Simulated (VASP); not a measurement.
# CoPdO2 (R-3m) in VASP: notebook

The runs below take CoPdO2 through single point, with PBE+U.

Everything below comes from runs of VASP 6.6.1. Logs are shortened: lines on timing, memory, paths and dates and some standing lists are left out, and cuts for length are marked.

### Step 1. The cell of the first run

The structure is trigonal, space group R-3m (No. 166). Conventional cell: a = 2.868 Å, b = 2.868 Å, c = 18.024 Å, α = 90.00°, β = 90.00°, γ = 120.00°. Within 2.7 Å of Pd (site symmetry -3m) lie 2 O at 2.02 Å. Co (site symmetry -3m) has 6 O at 1.93 Å within 2.6 Å. Within 2.6 Å of O (site symmetry 3m) lie 3 Co at 1.93 Å and 1 Pd at 2.02 Å and 3 O at 2.57 Å.

### Step 2. Single point, PBE+U, non-collinear spin, typed start

The input, INCAR:

```
PREC = Accurate
ENCUT = 520
EDIFF = 1E-6
ISMEAR = 1
SIGMA = 0.0325
LREAL = False
LASPH = True
NELM = 150
ALGO = Normal
ISIF = 2
LWAVE = False
LCHARG = False
LNONCOLLINEAR = True
MAGMOM = 0 -0.266 0.964 0 0.797 -2.892 0 0 0 0 0 0
LORBIT = 11
LMAXMIX = 4
LDAU = True
LDAUTYPE = 2
LDAUL = -1 2 -1
LDAUU = 0 5.44 0
LDAUJ = 0 0 0
LDAUPRINT = 1
GGA = PE
NBANDS = 45
```

The input, KPOINTS:

```
regular mesh
0
Gamma
  7 7 7
```

The input, POSCAR:

```
CoPdO2
1.0
    1.4339280000      2.4836330000      0.0000000000
   -1.4339280000      2.4836330000      0.0000000000
    0.0000000000     -1.6557560000      6.0078800000
Pd Co O
1 1 2
Direct
    0.0000000000      0.0000000000      0.0000000000
    0.5000000000      0.5000000000      0.5000000000
    0.1121500000      0.1121500000      0.3364500000
    0.8878500000      0.8878500000      0.6635500000
```

Potentials or basis: VASP PAW PBE potentials, release 64 (Pd, Co, O).

Launch:

```console
$ cat potpaw_PBE.64/Pd/POTCAR potpaw_PBE.64/Co/POTCAR potpaw_PBE.64/O/POTCAR > POTCAR
$ mpirun -np 1 vasp_ncl > vasp.out
```

OUTCAR:

```text
PREC = Accurate
   ENCUT = 520
   EDIFF = 1E-6
   ISMEAR = 1
   LREAL = False
   LASPH = True
   NELM = 150
   ISIF = 2
   LNONCOLLINEAR = True
   LORBIT = 11
   GGA = PE

 ion  position               nearest neighbor table
   1  0.000  0.000  0.000-   3 2.02   4 2.02
   2  0.500  0.500  0.500-   3 1.93   4 1.93   3 1.93   3 1.93   4 1.93   4 1.93
   3  0.112  0.112  0.336-   2 1.93   2 1.93   2 1.93   1 2.02
   4  0.888  0.888  0.664-   2 1.93   2 1.93   2 1.93   1 2.02

  LATTYP: Found a trigonal (rhomboedric) cell.
 ALAT       =     6.2318658467
 COS(alpha) =     0.8941115735

  Lattice vectors:

 A1 = (   1.4339280000,   0.8278770000,   6.0078800000)
 A2 = (  -1.4339280000,   0.8278770000,   6.0078800000)
 A3 = (   0.0000000000,  -1.6557560000,   6.0078800000)

Analysis of symmetry for initial positions (statically):
=====================================================================
 Subroutine PRICEL returns:
 Original cell was already a primitive cell.

 Routine SETGRP: Setting up the symmetry group for a
 trigonal (rhombohedral) supercell.

 Subroutine GETGRP returns: Found 12 space group operations
 (whereof 12 operations were pure point group operations)
 out of a pool of 12 trial point group operations.

The static configuration has the point symmetry D_3d.

Analysis of symmetry for dynamics (positions and initial velocities):
=====================================================================
 Subroutine PRICEL returns:
 Original cell was already a primitive cell.

 Routine SETGRP: Setting up the symmetry group for a
 trigonal (rhombohedral) supercell.

 Subroutine GETGRP returns: Found 12 space group operations
 (whereof 12 operations were pure point group operations)
 out of a pool of 12 trial point group operations.

The dynamic configuration has the point symmetry D_3d.

Analysis of structural, dynamic, and magnetic symmetry:
=====================================================================
 Subroutine PRICEL returns:
 Original cell was already a primitive cell.

 Routine SETGRP: Setting up the symmetry group for a
 trigonal (rhombohedral) supercell.

 Subroutine GETGRP returns: Found  2 space group operations
 (whereof  2 operations were pure point group operations)
[... 198 lines left out ...]

 number of electron      30.9999995 magnetization       0.0008413      0.9995782     -3.6412607

 Free energy of the ion-electron system (eV)
  ---------------------------------------------------
  ext. energy  EPLUGINS =         0.00000000
  ---------------------------------------------------
  free energy    TOTEN  =       -21.93260554 eV

  energy without entropy =      -21.93267176  energy(sigma->0) =      -21.93262761

 E-fermi :   7.3529     XC(G=0): -12.2208

 val. band max:        7.3279532687   @ k =   0.0000   0.0000   0.0000
 cond. band min:       7.3537540768   @ k =   0.0000  -0.4286   0.2857
 fundamental gap:      0.0258008081
 Fermi energy:         7.3528555164

 k-point     1 :       0.0000    0.0000    0.0000
  band No.  band energies     occupation
      1     -13.1295      1.00000
      2     -12.6249      1.00000
      3     -11.2407      1.00000
      4     -10.7189      1.00000
      5      -1.9795      1.00000
      6      -1.9785      1.00000
[... 1093 lines left out ...]
     42      18.2846      0.00000
     43      19.6875      0.00000

 [... further k-points ...]

 [bands above 43 left out]

------------------------ aborting loop because EDIFF is reached ----------------------------------------

  FORCE on cell =-STRESS in cart. coord.  units (eV):
  Direction    XX          YY          ZZ          XY          YZ          ZX
  --------------------------------------------------------------------------------------
  -------------------------------------------------------------------------------------
  Total        4.5129646      4.5124193      2.9088098     -0.0008201     -0.0012121      0.0013273
  in kB      168.9687909    168.9483759    108.9080265     -0.0307046     -0.0453824      0.0496941
  external PRESSURE =     148.9417311 kB  Pullay stress =       0.0000000 kB

 VOLUME and BASIS-vectors are now :
 -----------------------------------------------------------------------------
  energy-cutoff  :      520.00
  volume of cell :       42.79
      direct lattice vectors                 reciprocal lattice vectors
     1.433928000  2.483633000  0.000000000     0.348692542  0.201317989  0.055482711
    -1.433928000  2.483633000  0.000000000    -0.348692542  0.201317989  0.055482711
     0.000000000 -1.655756000  6.007880000     0.000000000  0.000000000  0.166448065

 POSITION                                       TOTAL-FORCE (eV/Angst)
 -----------------------------------------------------------------------------------
      0.00000      0.00000      0.00000         0.000000      0.000000      0.000000
      0.00000      1.65576      3.00394         0.000000      0.000000      0.000000
      0.00000     -0.00000      2.02135        -0.000474      0.000441     -1.474256
      0.00000      3.31151      3.98653         0.000474     -0.000441      1.474256
 -----------------------------------------------------------------------------------
    total drift:                               -0.000000      0.000000     -0.000000

  FREE ENERGIE OF THE ION-ELECTRON SYSTEM (eV)
  ---------------------------------------------------
  free  energy   TOTEN  =       -21.9326055395 eV

  energy  without entropy=      -21.9326717634  energy(sigma->0) =      -21.93262761

 total charge

# of ion       s       p       d       tot
------------------------------------------
    1        0.446   0.431   8.427   9.305
    2        0.432   0.666   7.096   8.194
    3        1.564   3.494   0.000   5.058
    4        1.564   3.494   0.000   5.058
--------------------------------------------------
tot          4.006   8.085  15.523  27.615

 magnetization (x)

# of ion       s       p       d       tot
------------------------------------------
    1        0.000   0.000   0.000   0.000
    2       -0.000  -0.000   0.001   0.001
    3        0.000   0.000   0.000   0.000
    4        0.000   0.000   0.000   0.000
--------------------------------------------------
tot          0.000   0.000   0.001   0.001

 magnetization (y)

# of ion       s       p       d       tot
------------------------------------------
    1       -0.001   0.002  -0.005  -0.004
    2        0.004   0.006   0.833   0.842
    3        0.004   0.070   0.000   0.074
    4        0.004   0.070   0.000   0.074
--------------------------------------------------
tot          0.011   0.148   0.828   0.988

 magnetization (z)

# of ion       s       p       d       tot
------------------------------------------
    1        0.003  -0.007   0.018   0.014
    2       -0.013  -0.021  -3.035  -3.069
    3       -0.015  -0.256   0.000  -0.271
    4       -0.015  -0.256   0.000  -0.271
--------------------------------------------------
tot         -0.040  -0.540  -3.017  -3.597
```

OSZICAR:

```text
N       E                     dE             d eps       ncg     rms          rms(c)
DAV:   1     0.319608493526E+03    0.31961E+03   -0.14578E+04 15480   0.156E+03
DAV:   2     0.119646704082E+02   -0.30764E+03   -0.27694E+03 16345   0.402E+02
[... 36 lines left out ...]
DAV:  39    -0.219326146250E+02    0.68397E-05   -0.16952E-04 16446   0.970E-02    0.808E-03
DAV:  40    -0.219326120653E+02    0.25598E-05   -0.11857E-04 16315   0.809E-02    0.565E-03
DAV:  41    -0.219326075420E+02    0.45233E-05   -0.95297E-05 16269   0.699E-02    0.501E-03
DAV:  42    -0.219326063684E+02    0.11735E-05   -0.34189E-05 16255   0.429E-02    0.395E-03
DAV:  43    -0.219326058925E+02    0.47594E-06   -0.18844E-05 16520   0.347E-02    0.449E-03
DAV:  44    -0.219326055395E+02    0.35299E-06   -0.86751E-06 16760   0.246E-02
   1 F= -.21932606E+02 E0= -.21932628E+02  d E =0.662239E-04  mag=     0.0008     0.9996    -3.6413
```

Run time: 54 min. Hardware: 1 thread of Intel Xeon Platinum 8259CL at 2.50GHz (Skylake/Cascade Lake), shared host; peak memory 0.65 GiB.

Results:

```yaml
Free_energy: -21.9326 eV
Pressure: 14.9 GPa
Largest_force: 1.474 eV/Å
Band_gap_on_the_k_mesh: zero (bands 31 and 32 overlap by 1.38 eV)
Net_moment: 3.78 μB per cell
Valence_electrons_inside_the_program's_atomic_spheres: Pd 9.30; Co 8.19; O 5.06
```

Forces on the atoms (eV/Å):
```
Pd   0.000  0.000  0.000
Co   0.000  0.000  0.000
O    0.000  0.000 -1.474
O    0.000  0.000  1.474
```

Moments on the atoms (μB; x, y, z):
```
Pd   0.00  0.00  0.01
Co   0.00  0.84 -3.07
O    0.00  0.07 -0.27
O    0.00  0.07 -0.27
```

Caveat: the k points lie up to 0.36 Å⁻¹ apart, too coarse for converged energies and pressures of a metal; a cell with one magnetic atom can't hold antiferromagnetic order, which such compounds often take; forces of over 1 eV/Å act on the atoms, so gaps and moduli don't describe the material at rest.

### Step 3. Single point, PBE+U, non-collinear spin, typed start

The input, INCAR:

```
SYSTEM = CoPdO2
PREC = Accurate
ENCUT = 520
EDIFF = 1E-6
ISMEAR = 1
SIGMA = 0.0325
LREAL = .False.
LASPH = .True.
NELM = 150
ALGO = Normal
ISIF = 2
LWAVE = .False.
LCHARG = .False.
LNONCOLLINEAR = .True.
MAGMOM = 0.248 0.166 0.955 0.616 1.723 -2.377 0 0 0 0 0 0
LORBIT = 11
LMAXMIX = 4
LDAU = .True.
LDAUTYPE = 2
LDAUL = -1 2 -1
LDAUU = 0 5.44 0
LDAUJ = 0 0 0
LDAUPRINT = 1
GGA = PE
NBANDS = 45
```

The input, KPOINTS:

```
Automatic mesh
0
Gamma
  7 7 7
  0 0 0
```

POSCAR is that of step 2.

Potentials or basis: VASP PAW PBE potentials, release 64 (Pd, Co, O).

Launch:

```console
$ cat potpaw_PBE.64/Pd/POTCAR potpaw_PBE.64/Co/POTCAR potpaw_PBE.64/O/POTCAR > POTCAR
$ mpirun -np 1 vasp_ncl > vasp.out
```

OUTCAR:

```text
SYSTEM = CoPdO2
   PREC = Accurate
   ENCUT = 520
   EDIFF = 1E-6
   ISMEAR = 1
   LREAL = .False.
   LASPH = .True.
   NELM = 150
   ISIF = 2
   LNONCOLLINEAR = .True.
   LORBIT = 11
   GGA = PE

 ion  position               nearest neighbor table
   1  0.000  0.000  0.000-   3 2.02   4 2.02
   2  0.500  0.500  0.500-   3 1.93   4 1.93   3 1.93   3 1.93   4 1.93   4 1.93
   3  0.112  0.112  0.336-   2 1.93   2 1.93   2 1.93   1 2.02
   4  0.888  0.888  0.664-   2 1.93   2 1.93   2 1.93   1 2.02

  LATTYP: Found a trigonal (rhomboedric) cell.
 ALAT       =     6.2318658467
 COS(alpha) =     0.8941115735

  Lattice vectors:

 A1 = (   1.4339280000,   0.8278770000,   6.0078800000)
 A2 = (  -1.4339280000,   0.8278770000,   6.0078800000)
 A3 = (   0.0000000000,  -1.6557560000,   6.0078800000)

Analysis of symmetry for initial positions (statically):
[... 1388 lines left out ...]
  ---------------------------------------------------
  free  energy   TOTEN  =       -21.9326073171 eV

  energy  without entropy=      -21.9326728241  energy(sigma->0) =      -21.93262915

 total charge

# of ion       s       p       d       tot
------------------------------------------
    1        0.446   0.431   8.427   9.305
    2        0.432   0.666   7.096   8.194
    3        1.564   3.494   0.000   5.058
    4        1.564   3.494   0.000   5.058
--------------------------------------------------
tot          4.006   8.085  15.524  27.615

 magnetization (x)

# of ion       s       p       d       tot
------------------------------------------
    1       -0.001   0.002  -0.004  -0.003
    2        0.003   0.004   0.637   0.644
    3        0.003   0.054   0.000   0.057
    4        0.003   0.054   0.000   0.057
--------------------------------------------------
tot          0.009   0.113   0.633   0.755

 magnetization (y)

# of ion       s       p       d       tot
------------------------------------------
    1       -0.002   0.004  -0.010  -0.008
    2        0.008   0.012   1.797   1.817
    3        0.009   0.152   0.000   0.161
    4        0.009   0.152   0.000   0.161
--------------------------------------------------
tot          0.024   0.320   1.787   2.130

 magnetization (z)

# of ion       s       p       d       tot
------------------------------------------
    1        0.003  -0.006   0.015   0.011
    2       -0.011  -0.017  -2.504  -2.532
    3       -0.013  -0.211   0.000  -0.224
    4       -0.013  -0.211   0.000  -0.224
--------------------------------------------------
tot         -0.033  -0.445  -2.489  -2.968
```

OSZICAR:

```text
N       E                     dE             d eps       ncg     rms          rms(c)
DAV:   1     0.319635865362E+03    0.31964E+03   -0.14578E+04 15480   0.156E+03
DAV:   2     0.118684528109E+02   -0.30777E+03   -0.27710E+03 16360   0.402E+02
[... 35 lines left out ...]
DAV:  38    -0.219326152193E+02    0.47920E-05   -0.14145E-04 17307   0.969E-02    0.112E-02
DAV:  39    -0.219326266990E+02   -0.11480E-04   -0.30710E-04 17072   0.131E-01    0.121E-02
DAV:  40    -0.219326157782E+02    0.10921E-04   -0.10352E-04 16431   0.817E-02    0.980E-03
DAV:  41    -0.219326100911E+02    0.56871E-05   -0.96233E-05 17100   0.706E-02    0.619E-03
DAV:  42    -0.219326063829E+02    0.37082E-05   -0.20388E-05 16818   0.334E-02    0.430E-03
DAV:  43    -0.219326073171E+02   -0.93421E-06   -0.97918E-06 17090   0.236E-02
   1 F= -.21932607E+02 E0= -.21932629E+02  d E =0.655070E-04  mag=     0.7643     2.1562    -3.0042
```

stdout:

```text
POSCAR found type information on POSCAR PdCoO
 POSCAR found :  3 types and       4 ions
 scaLAPACK will be used
 LDA part: xc-table for (Slater+PW92), standard interpolation
 POSCAR, INCAR and KPOINTS ok, starting setup
 FFT: planning ... GRIDC
 FFT: planning ... GRID_SOFT
 FFT: planning ... GRID
 WAVECAR not read
 entering main loop
```

Wall time 50 min (1 thread of Intel Xeon Platinum 8259CL at 2.50GHz (Skylake/Cascade Lake), shared host); peak memory 0.66 GiB.

What came out:

```
Free energy                                           : -21.9326 eV
Pressure                                              : 14.9 GPa
Largest force                                         : 1.474 eV/Å
Band gap on the k mesh                                : zero (bands 31 and 32 overlap by 1.38 eV)
Net moment                                            : 3.78 μB per cell
Valence electrons inside the program's atomic spheres : Pd 9.30; Co 8.19; O 5.06
```

Forces in eV/Å, atoms in the order of the input:
```
Pd   0.000  0.000  0.000
Co   0.000  0.000  0.000
O    0.000  0.000 -1.474
O    0.000  0.000  1.474
```

Stress tensor (GPa, compression positive):
```
16.90  0.00  0.00
 0.00 16.90  0.00
 0.00  0.00 10.90
```

Moments on the atoms (μB; x, y, z):
```
Pd   0.00 -0.01  0.01
Co   0.64  1.82 -2.53
O    0.06  0.16 -0.22
O    0.06  0.16 -0.22
```

Caveat: the k points lie up to 0.36 Å⁻¹ apart, too coarse for converged energies and pressures of a metal; a cell with one magnetic atom can't hold antiferromagnetic order, which such compounds often take; forces of over 1 eV/Å act on the atoms, so gaps and moduli don't describe the material at rest.

The gap in the log of VASP goes by the Fermi energy; the results here count the filled bands.